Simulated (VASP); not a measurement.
Write the native input for VASP 6.6.1 that does the following.

* Task: relaxation of cell and atoms
* Functional: PBE
* Potentials or basis: VASP PAW PBE potentials, release 64 (Ba_sv, H)
* Cutoff: 500 eV
* k mesh: 15 × 15 × 14
* Occupations: fermi-dirac, width 0.1 eV
* Spin: no spin polarisation
* Target pressure: 45 GPa
* Dipole correction: no
* Further INCAR settings: ALGO = Normal; EDIFF = 1e-07; IBRION = 2; EDIFFG = -0.002; NSW = 80; ISIF = 3

The structure of BaH2 lies in POSCAR:

```
BaH2
1.0
    3.2715849637      0.0000000000      0.0000000000
   -1.6357924819      2.8332756892      0.0000000000
    0.0000000000      0.0000000000      2.9786661607
Ba H
1 2
Direct
    0.0000000000      0.0000000000      0.0000000000
    0.3333333333      0.6666666667      0.5000000000
    0.6666666667      0.3333333333      0.5000000000
```

One way to write it, as run:

INCAR

```
ALGO     = Normal         # electronic algorithm
EDIFF    = 1E-7           # SCF threshold, eV
EDIFFG   = -0.002         # ionic threshold
ENCUT    = 500            # plane-wave cutoff, eV
GGA      = PE             # functional
GGA_COMPAT= F            
IBRION   = 2              # ionic algorithm
ISIF     = 3              # what is computed and relaxed
ISMEAR   = -1             # smearing method
LASPH    = T              # aspherical terms in the spheres
LCHARG   = F              # write CHGCAR
LREAL    = F              # projectors in reciprocal space
LWAVE    = F              # write WAVECAR
NELM     = 120            # most SCF steps
NELMIN   = 4            
NSW      = 80             # ionic steps
PREC     = Accurate       # precision mode
PSTRESS  = 450.0        
SIGMA    = 0.1            # smearing width, eV
```

KPOINTS

```
k-points
0
Gamma
  15 15 14
```

Potentials or basis: VASP PAW PBE potentials, release 64 (Ba_sv, H).

Run with:

```console
$ cat potpaw_PBE.64/Ba_sv/POTCAR potpaw_PBE.64/H/POTCAR > POTCAR
$ mpirun -np 1 vasp_std > vasp.out
```

Results of the run:

```yaml
Relaxed_volume: 9.63 Å³/atom
Relaxed_cell: a = 3.332 Å, b = 3.332 Å, c = 3.004 Å, α = 90.00°, β = 90.00°, γ = 120.00°
Space_group_after_relaxing_to_0.1_Å: P6/mmm (No. 191)
Energy_change_on_relaxing_the_run_minimises_the_enthalpy: -131.5 meV/atom
Ionic_steps: 5
Pressure_after_relaxing: 45.0 GPa
Band_gap_on_the_k_mesh: zero (bands 6 and 7 overlap by 1.87 eV)
```

Caveat: the cell is relaxed towards a set pressure, so the run minimises the enthalpy, not the energy; spin-orbit coupling is left out, which moves the levels of the heavy elements.

Run time: 2.4 min on 1 thread of Intel(R) Xeon(R) Processor (Emerald Rapids) (shared host), peak memory 0.2 GiB.
